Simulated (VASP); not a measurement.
# SnTe (Fm-3m) in VASP: single point with PBE

Aim: the single point of SnTe with PBE.

Everything below comes from runs of VASP 6.6.1. Logs are shortened: lines on timing, memory, paths and dates and some standing lists are left out, and cuts for length are marked.

### Step 1. The cell of the first run

It takes space group Fm-3m (No. 225, cubic). Conventional cell: a = 6.300 Å, b = 6.300 Å, c = 6.300 Å, α = 90.00°, β = 90.00°, γ = 90.00°. Within 4.1 Å of Sn (site symmetry m-3m) lie 6 Te at 3.15 Å. Within 4.1 Å of Te (site symmetry m-3m) lie 6 Sn at 3.15 Å.

### Step 2. Single point, PBE

Contents of INCAR:

```
ALGO = Normal
EDIFF = 1E-6
ENCUT = 500
GGA = PE
GGA_COMPAT = False
ISIF = 2
ISMEAR = 0
LASPH = True
LCHARG = False
LREAL = False
LWAVE = False
NBANDS = 17
NELM = 120
PREC = Accurate
SIGMA = 0.01
```

Contents of KPOINTS:

```
k-points
0
Gamma
  10 10 10
```

Contents of POSCAR:

```
SnTe
1.0
    0.0000000000      3.1500000000      3.1500000000
    3.1500000000      0.0000000000      3.1500000000
    3.1500000000      3.1500000000      0.0000000000
Sn Te
1 1
Direct
    0.0000000000      0.0000000000      0.0000000000
    0.5000000000      0.5000000000      0.5000000000
```

Potentials or basis: VASP PAW PBE potentials, release 64 (Sn_d, Te).

The run is started by

```sh
cat potpaw_PBE.64/Sn_d/POTCAR potpaw_PBE.64/Te/POTCAR > POTCAR
mpirun -np 1 vasp_std > vasp.out
```

OUTCAR:

```text
EDIFF = 1E-6
   ENCUT = 500
   GGA = PE
   ISIF = 2
   ISMEAR = 0
   LASPH = True
   LREAL = False
   NELM = 120
   PREC = Accurate

 ion  position               nearest neighbor table
   1  0.000  0.000  0.000-   2 3.15   2 3.15   2 3.15   2 3.15   2 3.15   2 3.15
   2  0.500  0.500  0.500-   1 3.15   1 3.15   1 3.15   1 3.15   1 3.15   1 3.15

  LATTYP: Found a face centered cubic cell.
 ALAT       =     6.3000000000

  Lattice vectors:

 A1 = (   0.0000000000,   3.1500000000,   3.1500000000)
 A2 = (   3.1500000000,   0.0000000000,   3.1500000000)
 A3 = (   3.1500000000,   3.1500000000,   0.0000000000)

Analysis of symmetry for initial positions (statically):
=====================================================================
 Subroutine PRICEL returns:
 Original cell was already a primitive cell.

 Routine SETGRP: Setting up the symmetry group for a
 face centered cubic supercell.

 Subroutine GETGRP returns: Found 48 space group operations
 (whereof 48 operations were pure point group operations)
 out of a pool of 48 trial point group operations.

The static configuration has the point symmetry O_h .

Analysis of symmetry for dynamics (positions and initial velocities):
=====================================================================
 Subroutine PRICEL returns:
 Original cell was already a primitive cell.

 Routine SETGRP: Setting up the symmetry group for a
 face centered cubic supercell.

 Subroutine GETGRP returns: Found 48 space group operations
 (whereof 48 operations were pure point group operations)
 out of a pool of 48 trial point group operations.

The dynamic configuration has the point symmetry O_h .

 Subroutine INISYM returns: Found 48 space group operations
 (whereof 48 operations are pure point group operations),
 and found     1 'primitive' translations

----------------------------------------------------------------------------------------

                                     Primitive cell

  volume of cell :      62.5117

  direct lattice vectors                    reciprocal lattice vectors
     0.000000000  3.150000000  3.150000000    -0.158730159  0.158730159  0.158730159
     3.150000000  0.000000000  3.150000000     0.158730159 -0.158730159  0.158730159
     3.150000000  3.150000000  0.000000000     0.158730159  0.158730159 -0.158730159

  length of vectors
     4.454772721  4.454772721  4.454772721     0.274928700  0.274928700  0.274928700

  position of ions in fractional coordinates (direct lattice)
     0.000000000  0.000000000  0.000000000
     0.500000000  0.500000000  0.500000000

  ion indices of the primitive-cell ions
   primitive index   ion index
                 1           1
                 2           2

----------------------------------------------------------------------------------------

 KPOINTS: k-points

Automatic generation of k-mesh.
 Grid dimensions read from file:
 generate k-points for:   10   10   10

 Generating k-lattice:

  Cartesian coordinates                     Fractional coordinates (reciprocal lattice)
    -0.015873016  0.015873016  0.015873016     0.100000000  0.000000000  0.000000000
     0.015873016 -0.015873016  0.015873016     0.000000000  0.100000000  0.000000000
     0.015873016  0.015873016 -0.015873016     0.000000000  0.000000000  0.100000000

  Length of vectors
     0.027492870  0.027492870  0.027492870

  Shift w.r.t. Gamma in fractional coordinates (k-lattice)
     0.000000000  0.000000000  0.000000000

 Subroutine IBZKPT returns following result:
 ===========================================

 Found     47 irreducible k-points:

 Following reciprocal coordinates:
            Coordinates               Weight
  0.000000  0.000000  0.000000      1.000000
  0.100000  0.000000  0.000000      8.000000
  0.200000  0.000000  0.000000      8.000000
  0.300000  0.000000  0.000000      8.000000
  0.400000  0.000000  0.000000      8.000000
  0.500000  0.000000  0.000000      4.000000
[... 16 lines left out ...]
  0.300000  0.300000  0.000000      6.000000
  0.400000  0.300000  0.000000     24.000000
 [... further k-points ...]
   k-points           NKPTS =     47   k-points in BZ     NKDIM =     47   number of bands    NBANDS=     17
   number of dos      NEDOS =    301   number of ions     NIONS =      2
   total plane-waves  NPLWV =  32768
   dimension x,y,z NGX =    32 NGY =   32 NGZ =   32
   dimension x,y,z NGXF=    64 NGYF=   64 NGZF=   64
   ions per type =               1   1
   NGX,Y,Z   is equivalent  to a cutoff of  11.94, 11.94, 11.94 a.u.
   NGXF,Y,Z  is equivalent  to a cutoff of  23.88, 23.88, 23.88 a.u.
 SYSTEM =  unknown system
   PREC   = accura    normal or accurate (medium, high low for compatibility)
   ISTART =      0    job   : 0-new  1-cont  2-samecut
   ICHARG =      2    charge: 1-file 2-atom 10-const
   ISPIN  =      1    spin polarized calculation?
   LNONCOLLINEAR =      F non collinear calculations
   LSORBIT =      F    spin-orbit coupling
   LASPH  =      T    aspherical Exc in radial PAW
   ENCUT  =  500.0 eV  36.75 Ry    6.06 a.u.   8.12  8.12  8.12*2*pi/ulx,y,z
   NELM   =    120;   NELMIN=  2; NELMDL= -5     # of ELM steps
   EDIFF  = 0.1E-05   stopping-criterion for ELM
   LREAL  =      F    real-space projection
   EDIFFG = 0.1E-04   stopping-criterion for IOM
   NSW    =      0    number of steps for IOM
   IBRION =     -1    ionic relax: 0-MD 1-quasi-New 2-CG
   NFREE  =      0    steps in history (QN), initial steepest desc. (CG)
   ISIF   =      2    stress and relaxation
   ISYM   =      2    0-nonsym 1-usesym 2-fastsym
   POTIM  = 0.5000    time-step for ionic-motion
   TEBEG  =    0.0;   TEEND  =   0.0 temperature during run
   PSTRESS=    0.0 pullay stress
   NELECT =      20.0000    total number of electrons
   NUPDOWN=      -1.0000    fix difference up-down
   EMIN   =  10.00;   EMAX   =-10.00  energy-range for DOS
   EFERMI =   0.00;   METHOD = LEGACY
   ISMEAR =     0;   SIGMA  =   0.01  broadening in eV -4-tet -1-fermi 0-gaus
   EFERMI_NEDOS =   21; number of points for ismear=-14 and -15
   IALGO  =     38    algorithm
   IMIX   =      4    mixing-type and parameters
     AMIX     =   0.40;   BMIX     =  1.00
     AMIX_MAG =   1.60;   BMIX_MAG =  1.00
  volume/ion in A,a.u.               =      31.26       210.93
  Fermi-wavevector in a.u.,A,eV,Ry     =   1.119690  2.115906 17.057687  1.253705
  Thomas-Fermi vector in A             =   2.256330
   LORBIT       =      0    0 simple, 1 ext, 2 COOP (PROOUT), +10 PAW based schemes
   GGA     = PE    functional components
   LHFCALC =     F    Hartree Fock is set to
   AEXX    =    0.0000 exact exchange contribution
   IVDW    =     0    specifies the selected vdW correction
   LEPSILON=     F    determine dielectric tensor
   LRPA    =     F    only Hartree local field effects (RPA)
 non-spin polarized calculation
 Gauss-broadening in eV      SIGMA  =   0.01
  energy-cutoff  :      500.00
  volume of cell :       62.51
 maximum number of plane-waves:      1604
   NGX = 17   NGY = 17   NGZ = 17

 number of electron      20.0000011 magnetization

 Free energy of the ion-electron system (eV)
  ---------------------------------------------------
  ext. energy  EPLUGINS =         0.00000000
  ---------------------------------------------------
  free energy    TOTEN  =        -7.54179541 eV

  energy without entropy =       -7.54179541  energy(sigma->0) =       -7.54179541

 E-fermi :   7.0206     XC(G=0):  -9.4980

 val. band max:        6.9801782435   @ k =   0.5000   0.0000   0.0000
 cond. band min:       7.0782136270   @ k =   0.5000   0.0000   0.0000
 fundamental gap:      0.0980353835
 Fermi energy:         7.0205662097

 k-point     1 :       0.0000    0.0000    0.0000
  band No.  band energies     occupation
      1     -14.9345      2.00000
      2     -14.9345      2.00000
      3     -14.9287      2.00000
      4     -14.9287      2.00000
      5     -14.9287      2.00000
      6      -5.8425      2.00000
[... 9 lines left out ...]
     16      11.7167      0.00000
     17      13.7923      0.00000

 k-point     2 :       0.1000    0.0000    0.0000
  band No.  band energies     occupation
      1     -14.9349      2.00000
      2     -14.9349      2.00000
      3     -14.9286      2.00000
      4     -14.9282      2.00000
      5     -14.9282      2.00000
      6      -5.7577      2.00000
[... 9 lines left out ...]
     16      11.9264      0.00000
     17      14.4689      0.00000

 k-point     3 :       0.2000    0.0000    0.0000
  band No.  band energies     occupation
      1     -14.9361      2.00000
      2     -14.9361      2.00000
      3     -14.9282      2.00000
      4     -14.9265      2.00000
      5     -14.9265      2.00000
      6      -5.5128      2.00000
[... 9 lines left out ...]
     16      12.5087      0.00000
     17      15.9122      0.00000

 k-point     4 :       0.3000    0.0000    0.0000
  band No.  band energies     occupation
      1     -14.9378      2.00000
      2     -14.9378      2.00000
      3     -14.9277      2.00000
      4     -14.9243      2.00000
      5     -14.9243      2.00000
      6      -5.1439      2.00000
[... 9 lines left out ...]
     16      13.4254      0.00000
     17      17.6867      0.00000
[... 343 lines left out ...]
      1     -14.9384      2.00000
      2     -14.9377      2.00000
      3     -14.9271      2.00000
      4     -14.9248      2.00000
      5     -14.9235      2.00000
      6      -5.0247      2.00000
[... 9 lines left out ...]
     16      15.0653      0.00000
     17      15.4778      0.00000

 k-point    23 :       0.3000    0.3000    0.0000
  band No.  band energies     occupation
      1     -14.9453      2.00000
      2     -14.9314      2.00000
      3     -14.9312      2.00000
      4     -14.9218      2.00000
      5     -14.9218      2.00000
      6      -4.9334      2.00000
[... 9 lines left out ...]
     16      15.5335      0.00000
     17      15.5620      0.00000

 k-point    24 :       0.4000    0.3000    0.0000
  band No.  band energies     occupation
      1     -14.9473      2.00000
      2     -14.9316      2.00000
      3     -14.9311      2.00000
      4     -14.9205      2.00000
      5     -14.9202      2.00000
      6      -4.6506      2.00000
[... 9 lines left out ...]
     16      16.2141      0.00000
     17      16.6184      0.00000

 [... further k-points ...]

------------------------ aborting loop because EDIFF is reached ----------------------------------------

  FORCE on cell =-STRESS in cart. coord.  units (eV):
  Direction    XX          YY          ZZ          XY          YZ          ZX
  --------------------------------------------------------------------------------------
  -------------------------------------------------------------------------------------
  Total        0.8800190      0.8800190      0.8800190      0.0000000      0.0000000      0.0000000
  in kB       22.5549048     22.5549048     22.5549048      0.0000000      0.0000000      0.0000000
  external PRESSURE =      22.5549048 kB  Pullay stress =       0.0000000 kB

 VOLUME and BASIS-vectors are now :
 -----------------------------------------------------------------------------
  energy-cutoff  :      500.00
  volume of cell :       62.51
      direct lattice vectors                 reciprocal lattice vectors
     0.000000000  3.150000000  3.150000000    -0.158730159  0.158730159  0.158730159
     3.150000000  0.000000000  3.150000000     0.158730159 -0.158730159  0.158730159
     3.150000000  3.150000000  0.000000000     0.158730159  0.158730159 -0.158730159

 POSITION                                       TOTAL-FORCE (eV/Angst)
 -----------------------------------------------------------------------------------
      0.00000      0.00000      0.00000         0.000000      0.000000      0.000000
      3.15000      3.15000      3.15000         0.000000      0.000000      0.000000
 -----------------------------------------------------------------------------------
    total drift:                                0.000000     -0.000000     -0.000000

  FREE ENERGIE OF THE ION-ELECTRON SYSTEM (eV)
  ---------------------------------------------------
  free  energy   TOTEN  =        -7.5417954139 eV

  energy  without entropy=       -7.5417954139  energy(sigma->0) =       -7.54179541
```

Run time: 16 s. Hardware: 1 thread of Intel Xeon 8481C, shared host; peak memory 0.2 GiB.

What came out:

| Quantity | Value |
| --- | --- |
| Free energy | -7.5418 eV |
| Pressure | 2.3 GPa |
| Band gap on the k mesh | 0.10 eV |

Caveat: semilocal functionals underestimate gaps, and a narrow one can read as zero; spin-orbit coupling is left out, which moves the levels of the heavy elements. A k mesh can miss the band edges.
